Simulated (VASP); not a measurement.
# ZnSe (Pm-3m) in VASP: settings compared

ZnSe is run at these levels: r2SCAN, PBE-based screened hybrid with 75 % exact exchange, HSE06; tasks: single point.

Program: VASP 6.6.1. These are calculated values, not measurements. Logs are shortened: lines on timing, memory, paths and dates and some standing lists are left out, and cuts for length are marked.

### Step 1. The cell of the first run

The structure is cubic, space group Pm-3m (No. 221). Conventional cell: a = 3.325 Å, b = 3.325 Å, c = 3.325 Å, α = 90.00°, β = 90.00°, γ = 90.00°. Zn (site symmetry m-3m) has 8 Se at 2.88 Å and 6 Zn at 3.33 Å within 3.8 Å. Within 3.8 Å of Se (site symmetry m-3m) lie 8 Zn at 2.88 Å and 6 Se at 3.33 Å.

### Step 2. Single point, r2SCAN

Input file POSCAR:

```
ZnSe
1.0
    3.3251530459      0.0000000000      0.0000000000
    0.0000000000      3.3251530459      0.0000000000
    0.0000000000      0.0000000000      3.3251530459
Zn Se
1 1
Direct
    0.0000000000      0.0000000000      0.0000000000
    0.5000000000      0.5000000000      0.5000000000
```

Input file INCAR.step1:

```
ALGO = Normal ; EDIFF = 1E-5
ENCUT = 550 ; GGA = PE
GGA_COMPAT = F ; ISMEAR = 1
LASPH = T ; LCHARG = F
LREAL = F ; LWAVE = T
NBANDS = 16 ; NELM = 120
PREC = Accurate ; SIGMA = 0.001
```

Input file INCAR.step2:

```
ALGO = Normal ; EDIFF = 1E-6
ENCUT = 550 ; GGA_COMPAT = F
ISIF = 2 ; ISMEAR = 1
ISTART = 1 ; LASPH = T
LCHARG = T ; LELF = T
LMIXTAU = T ; LREAL = F
LVHAR = T ; LWAVE = F
METAGGA = R2SCAN ; NBANDS = 16
NELM = 120 ; PREC = Accurate
SIGMA = 0.001
```

Input file KPOINTS:

```
k-points
0
Gamma
  6 6 6
```

Potentials or basis: VASP PAW PBE potentials, release 64 (Zn, Se).

On the command line:

```sh
$ cat potpaw_PBE.64/Zn/POTCAR potpaw_PBE.64/Se/POTCAR > POTCAR
$ cp INCAR.step1 INCAR
$ mpirun -np 1 vasp_std > vasp.out
$ cp INCAR.step2 INCAR
$ mpirun -np 1 vasp_std > vasp.out
```

OUTCAR:

```text
EDIFF = 1E-6
   ENCUT = 550
   ISIF = 2
   ISMEAR = 1
   ISTART = 1
   LASPH = T
   LREAL = F
   METAGGA = R2SCAN
   NELM = 120
   PREC = Accurate

 ion  position               nearest neighbor table
   1  0.000  0.000  0.000-   2 2.88   2 2.88   2 2.88   2 2.88   2 2.88   2 2.88   2 2.88   2 2.88

   2  0.500  0.500  0.500-   1 2.88   1 2.88   1 2.88   1 2.88   1 2.88   1 2.88   1 2.88   1 2.88

  LATTYP: Found a simple cubic cell.
 ALAT       =     3.3251530459

  Lattice vectors:

 A1 = (   3.3251530459,   0.0000000000,   0.0000000000)
 A2 = (   0.0000000000,   3.3251530459,   0.0000000000)
 A3 = (   0.0000000000,   0.0000000000,   3.3251530459)

Analysis of symmetry for initial positions (statically):
=====================================================================
 Subroutine PRICEL returns:
 Original cell was already a primitive cell.

 Routine SETGRP: Setting up the symmetry group for a
 simple cubic supercell.

 Subroutine GETGRP returns: Found 48 space group operations
 (whereof 48 operations were pure point group operations)
 out of a pool of 48 trial point group operations.

The static configuration has the point symmetry O_h .

Analysis of symmetry for dynamics (positions and initial velocities):
=====================================================================
 Subroutine PRICEL returns:
 Original cell was already a primitive cell.

 Routine SETGRP: Setting up the symmetry group for a
 simple cubic supercell.

 Subroutine GETGRP returns: Found 48 space group operations
 (whereof 48 operations were pure point group operations)
 out of a pool of 48 trial point group operations.

The dynamic configuration has the point symmetry O_h .

 Subroutine INISYM returns: Found 48 space group operations
 (whereof 48 operations are pure point group operations),
 and found     1 'primitive' translations

----------------------------------------------------------------------------------------

                                     Primitive cell

  volume of cell :      36.7650

  direct lattice vectors                    reciprocal lattice vectors
     3.325153046  0.000000000  0.000000000     0.300738037  0.000000000  0.000000000
     0.000000000  3.325153046  0.000000000     0.000000000  0.300738037  0.000000000
     0.000000000  0.000000000  3.325153046     0.000000000  0.000000000  0.300738037

  length of vectors
     3.325153046  3.325153046  3.325153046     0.300738037  0.300738037  0.300738037

  position of ions in fractional coordinates (direct lattice)
     0.000000000  0.000000000  0.000000000
     0.500000000  0.500000000  0.500000000

  ion indices of the primitive-cell ions
   primitive index   ion index
                 1           1
                 2           2

----------------------------------------------------------------------------------------

 KPOINTS: k-points

Automatic generation of k-mesh.
 Grid dimensions read from file:
 generate k-points for:    6    6    6

 Generating k-lattice:

  Cartesian coordinates                     Fractional coordinates (reciprocal lattice)
     0.050123006  0.000000000  0.000000000     0.166666667  0.000000000  0.000000000
     0.000000000  0.050123006  0.000000000     0.000000000  0.166666667  0.000000000
     0.000000000  0.000000000  0.050123006     0.000000000  0.000000000  0.166666667

  Length of vectors
     0.050123006  0.050123006  0.050123006

  Shift w.r.t. Gamma in fractional coordinates (k-lattice)
     0.000000000  0.000000000  0.000000000

 Subroutine IBZKPT returns following result:
 ===========================================

 Found     20 irreducible k-points:

 Following reciprocal coordinates:
            Coordinates               Weight
  0.000000  0.000000  0.000000      1.000000
  0.166667  0.000000  0.000000      6.000000
  0.333333  0.000000  0.000000      6.000000
  0.500000  0.000000  0.000000      3.000000
  0.166667  0.166667  0.000000     12.000000
  0.333333  0.166667  0.000000     24.000000
[... 12 lines left out ...]
  0.500000  0.500000  0.333333      6.000000
  0.500000  0.500000  0.500000      1.000000
   k-points           NKPTS =     20   k-points in BZ     NKDIM =     20   number of bands    NBANDS=     16
   number of dos      NEDOS =    301   number of ions     NIONS =      2
   total plane-waves  NPLWV =  21952
   dimension x,y,z NGX =    28 NGY =   28 NGZ =   28
   dimension x,y,z NGXF=    56 NGYF=   56 NGZF=   56
   ions per type =               1   1
   NGX,Y,Z   is equivalent  to a cutoff of  14.00, 14.00, 14.00 a.u.
   NGXF,Y,Z  is equivalent  to a cutoff of  28.00, 28.00, 28.00 a.u.
 SYSTEM =  unknown system
   PREC   = accura    normal or accurate (medium, high low for compatibility)
   ISTART =      1    job   : 0-new  1-cont  2-samecut
   ICHARG =      0    charge: 1-file 2-atom 10-const
   ISPIN  =      1    spin polarized calculation?
   LNONCOLLINEAR =      F non collinear calculations
   LSORBIT =      F    spin-orbit coupling
   LASPH  =      T    aspherical Exc in radial PAW
   ENCUT  =  550.0 eV  40.42 Ry    6.36 a.u.   6.36  6.36  6.36*2*pi/ulx,y,z
   NELM   =    120;   NELMIN=  2; NELMDL=  0     # of ELM steps
   EDIFF  = 0.1E-05   stopping-criterion for ELM
   LREAL  =      F    real-space projection
   EDIFFG = 0.1E-04   stopping-criterion for IOM
   NSW    =      0    number of steps for IOM
   IBRION =     -1    ionic relax: 0-MD 1-quasi-New 2-CG
   NFREE  =      0    steps in history (QN), initial steepest desc. (CG)
   ISIF   =      2    stress and relaxation
   ISYM   =      2    0-nonsym 1-usesym 2-fastsym
   POTIM  = 0.5000    time-step for ionic-motion
   TEBEG  =    0.0;   TEEND  =   0.0 temperature during run
   PSTRESS=    0.0 pullay stress
   NELECT =      18.0000    total number of electrons
   NUPDOWN=      -1.0000    fix difference up-down
   EMIN   =  10.00;   EMAX   =-10.00  energy-range for DOS
   EFERMI =   0.00;   METHOD = LEGACY
   ISMEAR =     1;   SIGMA  =   0.00  broadening in eV -4-tet -1-fermi 0-gaus
   EFERMI_NEDOS =   21; number of points for ismear=-14 and -15
   IALGO  =     38    algorithm
   IMIX   =      4    mixing-type and parameters
     AMIX     =   0.40;   BMIX     =  1.00
     AMIX_MAG =   1.60;   BMIX_MAG =  1.00
  volume/ion in A,a.u.               =      18.38       124.05
  Fermi-wavevector in a.u.,A,eV,Ry     =   1.290290  2.438295 22.651639  1.664849
  Thomas-Fermi vector in A             =   2.422131
   LORBIT       =      0    0 simple, 1 ext, 2 COOP (PROOUT), +10 PAW based schemes
   METAGGA = R2SCAN    functional components
   LHFCALC =     F    Hartree Fock is set to
   AEXX    =    0.0000 exact exchange contribution
   IVDW    =     0    specifies the selected vdW correction
   LEPSILON=     F    determine dielectric tensor
   LRPA    =     F    only Hartree local field effects (RPA)
 non-spin polarized calculation
 Methfessel and Paxton  Order N= 1 SIGMA  =   0.00
  energy-cutoff  :      550.00
  volume of cell :       36.77
 maximum number of plane-waves:      1108
 NGX is ok and might be reduce to    28

 number of electron      17.9999997 magnetization

 Free energy of the ion-electron system (eV)
  ---------------------------------------------------
  ext. energy  EPLUGINS =         0.00000000
  ---------------------------------------------------
  free energy    TOTEN  =       -22.93364223 eV

  energy without entropy =      -22.93361668  energy(sigma->0) =      -22.93363371

 E-fermi :   3.8412     XC(G=0): -11.4007

 val. band max:        3.8408956348   @ k =   0.3333   0.1667   0.0000
 cond. band min:       4.1190106846   @ k =   0.5000   0.0000   0.0000
 fundamental gap:      0.2781150498
 Fermi energy:         3.8411507903

 k-point     1 :       0.0000    0.0000    0.0000
  band No.  band energies     occupation
      1     -11.2564      2.00000
      2      -3.4935      2.00000
      3      -3.4935      2.00000
      4      -3.2146      2.00000
      5      -3.2146      2.00000
      6      -3.2146      2.00000
[... 8 lines left out ...]
     15      15.9032      0.00000
     16      20.0665      0.00000

 k-point     2 :       0.1667    0.0000    0.0000
  band No.  band energies     occupation
      1     -11.0019      2.00000
      2      -3.4825      2.00000
      3      -3.4781      2.00000
      4      -3.2631      2.00000
      5      -3.2631      2.00000
      6      -3.2111      2.00000
[... 8 lines left out ...]
     15      14.8835      0.00000
     16      19.7452      0.00000

 k-point     3 :       0.3333    0.0000    0.0000
  band No.  band energies     occupation
      1     -10.3808      2.00000
      2      -3.6546      2.00000
      3      -3.4603      2.00000
      4      -3.3543      2.00000
      5      -3.3543      2.00000
      6      -3.2043      2.00000
[... 8 lines left out ...]
     15      16.7075      0.00000
     16      17.7250      0.00000

 k-point     4 :       0.5000    0.0000    0.0000
  band No.  band energies     occupation
      1      -9.9773      2.00000
      2      -4.1257      2.00000
      3      -3.4493      2.00000
      4      -3.3973      2.00000
      5      -3.3973      2.00000
      6      -3.2008      2.00000
[... 8 lines left out ...]
     15      15.2751      0.00000
     16      21.1363      0.00000

 k-point     5 :       0.1667    0.1667    0.0000
  band No.  band energies     occupation
      1     -10.7562      2.00000
      2      -3.4799      2.00000
      3      -3.4416      2.00000
      4      -3.3093      2.00000
      5      -3.2709      2.00000
      6      -3.2370      2.00000
[... 8 lines left out ...]
     15      15.7901      0.00000
     16      17.9477      0.00000

 k-point     6 :       0.3333    0.1667    0.0000
  band No.  band energies     occupation
      1     -10.1620      2.00000
      2      -3.5886      2.00000
      3      -3.4188      2.00000
      4      -3.3424      2.00000
      5      -3.3381      2.00000
      6      -3.2336      2.00000
[... 8 lines left out ...]
     15      17.8663      0.00000
     16      17.9251      0.00000

 k-point     7 :       0.5000    0.1667    0.0000
  band No.  band energies     occupation
      1      -9.7826      2.00000
      2      -3.8621      2.00000
      3      -3.4099      2.00000
      4      -3.3744      2.00000
      5      -3.3729      2.00000
      6      -3.2275      2.00000
[... 8 lines left out ...]
     15      17.6668      0.00000
     16      18.5310      0.00000

 k-point     8 :       0.3333    0.3333    0.0000
  band No.  band energies     occupation
      1      -9.6487      2.00000
      2      -3.5267      2.00000
      3      -3.3157      2.00000
      4      -3.3141      2.00000
      5      -3.2827      2.00000
      6      -3.2699      2.00000
[... 8 lines left out ...]
     15      16.0283      0.00000
     16      18.6016      0.00000

 k-point     9 :       0.5000    0.3333    0.0000
  band No.  band energies     occupation
      1      -9.3363      2.00000
      2      -3.4657      2.00000
      3      -3.3287      2.00000
      4      -3.2800      2.00000
      5      -3.2485      2.00000
      6      -3.2352      2.00000
[... 8 lines left out ...]
     15      16.2215      0.00000
     16      17.7998      0.00000
[... 96 lines left out ...]
 k-point    15 :       0.5000    0.3333    0.1667
  band No.  band energies     occupation
      1      -9.1278      2.00000
      2      -3.5171      2.00000
      3      -3.4976      2.00000
      4      -3.3258      2.00000
      5      -3.1796      2.00000
      6      -3.1760      2.00000
[... 8 lines left out ...]
     15      17.9975      0.00000
     16      18.1242      0.00000

 k-point    16 :       0.5000    0.5000    0.1667
  band No.  band energies     occupation
      1      -8.8573      2.00000
      2      -3.4804      2.00000
      3      -3.4804      2.00000
      4      -3.3218      2.00000
      5      -3.1787      2.00000
      6      -3.0984      2.00000
[... 8 lines left out ...]
     15      18.6223      0.00000
     16      18.6223      0.00000

 k-point    17 :       0.3333    0.3333    0.3333
  band No.  band energies     occupation
      1      -8.9404      2.00000
      2      -3.6141      2.00000
      3      -3.6141      2.00000
      4      -3.2221      2.00000
      5      -3.2043      2.00000
      6      -3.2043      2.00000
[... 8 lines left out ...]
     15      19.1185      0.00000
     16      19.1185      0.00000

 k-point    18 :       0.5000    0.3333    0.3333
  band No.  band energies     occupation
      1      -8.6382      2.00000
      2      -3.6863      2.00000
      3      -3.6535      2.00000
      4      -3.3263      2.00000
      5      -3.1989      2.00000
      6      -3.1430      2.00000
[... 8 lines left out ...]
     15      19.6287      0.00000
     16      21.3465      0.00000

 k-point    19 :       0.5000    0.5000    0.3333
  band No.  band energies     occupation
      1      -8.3395      2.00000
      2      -3.7165      2.00000
      3      -3.7165      2.00000
      4      -3.5345      2.00000
      5      -3.1688      2.00000
      6      -3.0956      2.00000
[... 8 lines left out ...]
     15      22.6405      0.00000
     16      22.6405      0.00000

 k-point    20 :       0.5000    0.5000    0.5000
  band No.  band energies     occupation
      1      -8.0147      2.00000
      2      -3.8060      2.00000
      3      -3.8060      2.00000
      4      -3.8060      2.00000
      5      -3.0943      2.00000
      6      -3.0943      2.00000
[... 8 lines left out ...]
     15      24.5301      0.00000
     16      24.5301      0.00000

------------------------ aborting loop because EDIFF is reached ----------------------------------------

  FORCE on cell =-STRESS in cart. coord.  units (eV):
  Direction    XX          YY          ZZ          XY          YZ          ZX
  --------------------------------------------------------------------------------------
  -------------------------------------------------------------------------------------
  Total        0.1308711      0.1308711      0.1308711      0.0000000      0.0000000      0.0000000
  in kB        5.7032123      5.7032123      5.7032123      0.0000000      0.0000000      0.0000000
  external PRESSURE =       5.7032123 kB  Pullay stress =       0.0000000 kB

 VOLUME and BASIS-vectors are now :
 -----------------------------------------------------------------------------
  energy-cutoff  :      550.00
  volume of cell :       36.77
      direct lattice vectors                 reciprocal lattice vectors
     3.325153046  0.000000000  0.000000000     0.300738037  0.000000000  0.000000000
     0.000000000  3.325153046  0.000000000     0.000000000  0.300738037  0.000000000
     0.000000000  0.000000000  3.325153046     0.000000000  0.000000000  0.300738037

 POSITION                                       TOTAL-FORCE (eV/Angst)
 -----------------------------------------------------------------------------------
      0.00000      0.00000      0.00000         0.000000      0.000000      0.000000
      1.66258      1.66258      1.66258         0.000000      0.000000      0.000000
 -----------------------------------------------------------------------------------
    total drift:                               -0.000000      0.000000     -0.000000

  FREE ENERGIE OF THE ION-ELECTRON SYSTEM (eV)
  ---------------------------------------------------
  free  energy   TOTEN  =       -22.9336422259 eV

  energy  without entropy=      -22.9336166817  energy(sigma->0) =      -22.93363371
```

It took 2.8 min on 1 thread of Intel Xeon 8259CL, shared host; peak memory 0.17 GiB.

What came out:

| Item | Value |
| --- | --- |
| Free energy | -22.9336 eV |
| Pressure | 0.6 GPa |
| Band gap on the k mesh | zero (bands 9 and 10 overlap by 1.05 eV) |

Caveat: the structure was generated, so it needn't be the stable form of ZnSe; the PAW data sets were made with another functional, which shifts forces and pressure a little.

### Step 3. Single point, PBE-based screened hybrid with 75 % exact exchange

POSCAR is that of step 2.

Input file INCAR.step1:

```
SYSTEM = ZnSe
PREC = Accurate ; ENCUT = 400
EDIFF = 1E-5 ; ISMEAR = -1
SIGMA = 0.02 ; LREAL = .FALSE.
LASPH = .TRUE. ; NELM = 120
ALGO = Normal ; ISIF = 2
LWAVE = .TRUE. ; GGA = PE
NBANDS = 16 ; GGA_COMPAT = .FALSE.
```

Input file INCAR.step2:

```
SYSTEM = ZnSe
PREC = Accurate ; ENCUT = 400
EDIFF = 1E-6 ; ISMEAR = -1
SIGMA = 0.02 ; LREAL = .FALSE.
LASPH = .TRUE. ; NELM = 120
ALGO = Normal ; ISIF = 2
LWAVE = .FALSE. ; LCHARG = .TRUE.
GGA = PE ; LHFCALC = .TRUE.
AEXX = 0.75 ; HFSCREEN = 0.3
PRECFOCK = Normal ; LELF = .TRUE.
LVHAR = .TRUE. ; ISTART = 1
NBANDS = 16 ; GGA_COMPAT = .FALSE.
```

Input file KPOINTS:

```
Automatic mesh
0
G
  4 4 4
  0 0 0
```

Potentials or basis: VASP PAW PBE potentials, release 64 (Zn, Se).

On the command line:

```sh
$ cat potpaw_PBE.64/Zn/POTCAR potpaw_PBE.64/Se/POTCAR > POTCAR
$ cp INCAR.step1 INCAR
$ mpirun -np 1 vasp_std > vasp.out
$ cp INCAR.step2 INCAR
$ mpirun -np 1 vasp_std > vasp.out
```

Run time: 5.4 min. Hardware: 1 thread of Intel Xeon 8259CL, shared host; peak memory 0.25 GiB.

It converged, with:

```yaml
Free_energy: -7.8039 eV
Pressure: -1.9 GPa
Band_gap_on_the_k_mesh: zero (bands 9 and 10 overlap by 0.79 eV)
```

Levels at points of the mesh, in eV from the Fermi level:
```csv
k point,band 5,band 6,band 7,band 8,band 9,band 10,band 11,band 12,band 13,band 14
"(0.00, 0.00, 0.00)",-13.72,-13.72,-2.17,-2.17,-2.17,0.18,6.79,6.79,14.18,14.18
"(0.50, 0.00, 0.00)",-13.79,-13.71,-9.47,-0.39,-0.39,4.70,6.68,8.27,8.27,8.88
"(0.50, 0.50, 0.00)",-13.56,-13.19,-7.10,-7.10,-1.77,0.45,10.14,10.14,10.39,12.47
"(0.50, 0.50, 0.50)",-13.55,-13.55,-4.45,-4.45,-4.45,1.61,1.61,1.61,3.07,22.60
```

Caveat: the k points lie up to 0.47 Å⁻¹ apart, too coarse for converged energies and pressures of a metal; the structure was generated, so it needn't be the stable form of ZnSe; the PAW data sets were made with another functional, which shifts forces and pressure a little.

(Continued in part 2 of 2.)

The gap in the log of VASP goes by the Fermi energy; the results here count the filled bands.